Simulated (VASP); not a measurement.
# Cu (Fm-3m) in VASP: a series of runs, part 2 of 2

VASP 6.6.1. The steps go on from the part before.

## Step 3: Single point, r2SCAN

This run uses another cell than the first one, of 11.71 Å³/atom.

POSCAR

```
Cu
1.0
    0.0000000000      1.8022190918      1.8022190918
    1.8022190918      0.0000000000      1.8022190918
    1.8022190918      1.8022190918      0.0000000000
Cu
1
Direct
    0.0000000000      0.0000000000      0.0000000000
```

INCAR.step1

```
ALGO = Normal ; EDIFF = 1E-5
ENCUT = 660 ; GGA = PE
GGA_COMPAT = False ; ISMEAR = -1
LASPH = True ; LCHARG = False
LREAL = False ; LWAVE = True
NBANDS = 12 ; NELM = 120
PREC = Accurate ; SIGMA = 0.05
```

INCAR.step2

```
ALGO = Normal ; EDIFF = 1E-6
ENCUT = 660 ; GGA_COMPAT = False
ISIF = 2 ; ISMEAR = -1
ISTART = 1 ; LASPH = True
LCHARG = True ; LELF = True
LMIXTAU = True ; LREAL = False
LVHAR = True ; LWAVE = False
METAGGA = R2SCAN ; NBANDS = 12
NELM = 120 ; PREC = Accurate
SIGMA = 0.05
```

KPOINTS

```
k-points
0
Gamma
  8 8 8
```

Potentials or basis: VASP PAW PBE potentials, release 64 (Cu).

Run with:

```
$ cat potpaw_PBE.64/Cu/POTCAR > POTCAR
$ cp INCAR.step1 INCAR
$ mpirun -np 1 vasp_std > vasp.out
$ cp INCAR.step2 INCAR
$ mpirun -np 1 vasp_std > vasp.out
```

OUTCAR:

```text
EDIFF = 1E-6
   ENCUT = 660
   ISIF = 2
   ISMEAR = -1
   ISTART = 1
   LASPH = True
   LREAL = False
   METAGGA = R2SCAN
   NELM = 120
   PREC = Accurate

 ion  position               nearest neighbor table
   1  0.000  0.000  0.000-

  LATTYP: Found a face centered cubic cell.
 ALAT       =     3.6044381836

  Lattice vectors:

 A1 = (   0.0000000000,   1.8022190918,   1.8022190918)
 A2 = (   1.8022190918,   0.0000000000,   1.8022190918)
 A3 = (   1.8022190918,   1.8022190918,   0.0000000000)

Analysis of symmetry for initial positions (statically):
=====================================================================
 Subroutine PRICEL returns:
 Original cell was already a primitive cell.

 Routine SETGRP: Setting up the symmetry group for a
 face centered cubic supercell.

 Subroutine GETGRP returns: Found 48 space group operations
 (whereof 48 operations were pure point group operations)
 out of a pool of 48 trial point group operations.

The static configuration has the point symmetry O_h .

Analysis of symmetry for dynamics (positions and initial velocities):
=====================================================================
 Subroutine PRICEL returns:
 Original cell was already a primitive cell.

 Routine SETGRP: Setting up the symmetry group for a
 face centered cubic supercell.

 Subroutine GETGRP returns: Found 48 space group operations
 (whereof 48 operations were pure point group operations)
 out of a pool of 48 trial point group operations.

The dynamic configuration has the point symmetry O_h .

 Subroutine INISYM returns: Found 48 space group operations
 (whereof 48 operations are pure point group operations),
 and found     1 'primitive' translations

----------------------------------------------------------------------------------------

                                     Primitive cell

  volume of cell :      11.7072

  direct lattice vectors                    reciprocal lattice vectors
     0.000000000  1.802219092  1.802219092    -0.277435747  0.277435747  0.277435747
     1.802219092  0.000000000  1.802219092     0.277435747 -0.277435747  0.277435747
     1.802219092  1.802219092  0.000000000     0.277435747  0.277435747 -0.277435747

  length of vectors
     2.548722682  2.548722682  2.548722682     0.480532810  0.480532810  0.480532810

  position of ions in fractional coordinates (direct lattice)
     0.000000000  0.000000000  0.000000000

  ion indices of the primitive-cell ions
   primitive index   ion index
                 1           1

----------------------------------------------------------------------------------------

 KPOINTS: k-points

Automatic generation of k-mesh.
 Grid dimensions read from file:
 generate k-points for:    8    8    8

 Generating k-lattice:

  Cartesian coordinates                     Fractional coordinates (reciprocal lattice)
    -0.034679468  0.034679468  0.034679468     0.125000000  0.000000000  0.000000000
     0.034679468 -0.034679468  0.034679468     0.000000000  0.125000000  0.000000000
     0.034679468  0.034679468 -0.034679468     0.000000000  0.000000000  0.125000000

  Length of vectors
     0.060066601  0.060066601  0.060066601

  Shift w.r.t. Gamma in fractional coordinates (k-lattice)
     0.000000000  0.000000000  0.000000000

 Subroutine IBZKPT returns following result:
 ===========================================

 Found     29 irreducible k-points:

 Following reciprocal coordinates:
            Coordinates               Weight
  0.000000  0.000000  0.000000      1.000000
  0.125000  0.000000  0.000000      8.000000
  0.250000  0.000000  0.000000      8.000000
  0.375000  0.000000  0.000000      8.000000
  0.500000  0.000000  0.000000      4.000000
  0.125000  0.125000  0.000000      6.000000
[... 16 lines left out ...]
  0.500000  0.250000  0.125000     48.000000
 -0.375000  0.250000  0.125000     24.000000
 [... further k-points ...]
   k-points           NKPTS =     29   k-points in BZ     NKDIM =     29   number of bands    NBANDS=     12
   number of dos      NEDOS =    301   number of ions     NIONS =      1
   total plane-waves  NPLWV =  13824
   dimension x,y,z NGX =    24 NGY =   24 NGZ =   24
   dimension x,y,z NGXF=    48 NGYF=   48 NGZF=   48
   ions per type =               1
   NGX,Y,Z   is equivalent  to a cutoff of  15.65, 15.65, 15.65 a.u.
   NGXF,Y,Z  is equivalent  to a cutoff of  31.31, 31.31, 31.31 a.u.
 SYSTEM =  unknown system
   PREC   = accura    normal or accurate (medium, high low for compatibility)
   ISTART =      1    job   : 0-new  1-cont  2-samecut
   ICHARG =      0    charge: 1-file 2-atom 10-const
   ISPIN  =      1    spin polarized calculation?
   LNONCOLLINEAR =      F non collinear calculations
   LSORBIT =      F    spin-orbit coupling
   LASPH  =      T    aspherical Exc in radial PAW
   ENCUT  =  660.0 eV  48.51 Ry    6.96 a.u.   5.34  5.34  5.34*2*pi/ulx,y,z
   NELM   =    120;   NELMIN=  2; NELMDL=  0     # of ELM steps
   EDIFF  = 0.1E-05   stopping-criterion for ELM
   LREAL  =      F    real-space projection
   EDIFFG = 0.1E-04   stopping-criterion for IOM
   NSW    =      0    number of steps for IOM
   IBRION =     -1    ionic relax: 0-MD 1-quasi-New 2-CG
   NFREE  =      0    steps in history (QN), initial steepest desc. (CG)
   ISIF   =      2    stress and relaxation
   ISYM   =      2    0-nonsym 1-usesym 2-fastsym
   POTIM  = 0.5000    time-step for ionic-motion
   TEBEG  =    0.0;   TEEND  =   0.0 temperature during run
   PSTRESS=    0.0 pullay stress
   NELECT =      11.0000    total number of electrons
   NUPDOWN=      -1.0000    fix difference up-down
   EMIN   =  10.00;   EMAX   =-10.00  energy-range for DOS
   EFERMI =   0.00;   METHOD = LEGACY
   ISMEAR =    -1;   SIGMA  =   0.05  broadening in eV -4-tet -1-fermi 0-gaus
   EFERMI_NEDOS =   21; number of points for ismear=-14 and -15
   IALGO  =     38    algorithm
   IMIX   =      4    mixing-type and parameters
     AMIX     =   0.40;   BMIX     =  1.00
     AMIX_MAG =   1.60;   BMIX_MAG =  1.00
  volume/ion in A,a.u.               =      11.71        79.00
  Fermi-wavevector in a.u.,A,eV,Ry     =   1.603448  3.030077 34.981186  2.571045
  Thomas-Fermi vector in A             =   2.700109
   LORBIT       =      0    0 simple, 1 ext, 2 COOP (PROOUT), +10 PAW based schemes
   METAGGA = R2SCAN    functional components
   LHFCALC =     F    Hartree Fock is set to
   AEXX    =    0.0000 exact exchange contribution
   IVDW    =     0    specifies the selected vdW correction
   LEPSILON=     F    determine dielectric tensor
   LRPA    =     F    only Hartree local field effects (RPA)
 non-spin polarized calculation
  energy-cutoff  :      660.00
  volume of cell :       11.71
 maximum number of plane-waves:       464
 NGX is ok and might be reduce to    24

 number of electron      10.9999997 magnetization

 Free energy of the ion-electron system (eV)
  ---------------------------------------------------
  ext. energy  EPLUGINS =         0.00000000
  ---------------------------------------------------
  free energy    TOTEN  =       -10.79412550 eV

  energy without entropy =      -10.78938187  energy(sigma->0) =      -10.79175368

 E-fermi :   7.4378     XC(G=0): -13.8004

 val. band max:        7.3536206942   @ k =   0.5000   0.2500   0.1250
 cond. band min:       7.6251611001   @ k =   0.5000   0.1250   0.0000
 fundamental gap:      0.2715404059
 Fermi energy:         7.4378452431

 k-point     1 :       0.0000    0.0000    0.0000
  band No.  band energies     occupation
      1      -2.2286      2.00000
      2       4.3541      2.00000
      3       4.3541      2.00000
      4       4.3541      2.00000
      5       5.1818      2.00000
      6       5.1818      2.00000
      7      30.9633      0.00000
      8      34.0626      0.00000
      9      34.0626      0.00000
     10      34.0626      0.00000
     11      36.4589      0.00000
     12      36.4589      0.00000

 k-point     2 :       0.1250    0.0000    0.0000
  band No.  band energies     occupation
      1      -1.6398      2.00000
      2       4.2380      2.00000
      3       4.4500      2.00000
      4       4.4500      2.00000
      5       5.1521      2.00000
      6       5.1521      2.00000
      7      27.1815      0.00000
      8      31.7315      0.00000
      9      32.7574      0.00000
     10      32.7574      0.00000
     11      38.4803      0.00000
     12      38.4807      0.00000
[... 316 lines left out ...]
 k-point    24 :      -0.3750    0.2500    0.1250
  band No.  band energies     occupation
      1       3.0155      2.00000
      2       3.7103      2.00000
      3       4.2706      2.00000
      4       4.7976      2.00000
      5       5.7238      2.00000
      6       9.6895      0.00000
      7      12.0560      0.00000
      8      22.3181      0.00000
      9      22.9049      0.00000
     10      32.2409      0.00000
     11      36.0182      0.00000
     12      43.8435      0.00000

 [... further k-points ...]
[... 5 lines left out ...]
  --------------------------------------------------------------------------------------
  -------------------------------------------------------------------------------------
  Total       -0.1657362     -0.1657362     -0.1657362     -0.0000000      0.0000000     -0.0000000
  in kB      -22.6816807    -22.6816807    -22.6816807     -0.0000000      0.0000000     -0.0000000
  external PRESSURE =     -22.6816807 kB  Pullay stress =       0.0000000 kB

 VOLUME and BASIS-vectors are now :
 -----------------------------------------------------------------------------
  energy-cutoff  :      660.00
  volume of cell :       11.71
      direct lattice vectors                 reciprocal lattice vectors
     0.000000000  1.802219092  1.802219092    -0.277435747  0.277435747  0.277435747
     1.802219092  0.000000000  1.802219092     0.277435747 -0.277435747  0.277435747
     1.802219092  1.802219092  0.000000000     0.277435747  0.277435747 -0.277435747

 POSITION                                       TOTAL-FORCE (eV/Angst)
 -----------------------------------------------------------------------------------
      0.00000      0.00000      0.00000        -0.000000      0.000000     -0.000000
 -----------------------------------------------------------------------------------
    total drift:                                0.000000      0.000000      0.000000

  FREE ENERGIE OF THE ION-ELECTRON SYSTEM (eV)
  ---------------------------------------------------
  free  energy   TOTEN  =       -10.7941255002 eV

  energy  without entropy=      -10.7893818653  energy(sigma->0) =      -10.79175368
```

OSZICAR.step1:

```text
N       E                     dE             d eps       ncg     rms          rms(c)
DAV:   1     0.478433708557E+02    0.47843E+02   -0.63996E+03   760   0.188E+03
DAV:   2    -0.292969244366E+01   -0.50773E+02   -0.47178E+02   732   0.229E+02
DAV:   3    -0.459177347330E+01   -0.16621E+01   -0.16473E+01   792   0.449E+01
DAV:   4    -0.460329397286E+01   -0.11520E-01   -0.11518E-01   788   0.327E+00
DAV:   5    -0.460341360594E+01   -0.11963E-03   -0.11963E-03   828   0.345E-01    0.773E+00
DAV:   6    -0.408083542688E+01    0.52258E+00   -0.14383E+01   824   0.734E+01    0.393E+00
DAV:   7    -0.370700180730E+01    0.37383E+00   -0.23122E+00   820   0.292E+01    0.563E-01
DAV:   8    -0.369638794098E+01    0.10614E-01   -0.49178E-03   840   0.123E+00    0.333E-01
DAV:   9    -0.369447556432E+01    0.19124E-02   -0.12035E-02   840   0.193E+00    0.358E-02
DAV:  10    -0.369447148285E+01    0.40815E-05   -0.64127E-05   864   0.143E-01
   1 F= -.36944715E+01 E0= -.36920409E+01  d E =-.486115E-02
```

Wall time 19 s (1 thread of Intel Xeon 8481C, shared host); peak memory 0.14 GiB.

Results:

```
Free energy            : -10.7941 eV
Pressure               : -2.3 GPa
Band gap on the k mesh : zero (an odd number of electrons rules out a gap without spin polarisation)
```

Caveat: the k points lie up to 0.38 Å⁻¹ apart, too coarse for converged energies and pressures of a metal; the PAW data sets were made with another functional, which shifts forces and pressure a little.

The gap in the log of VASP goes by the Fermi energy; the results here count the filled bands.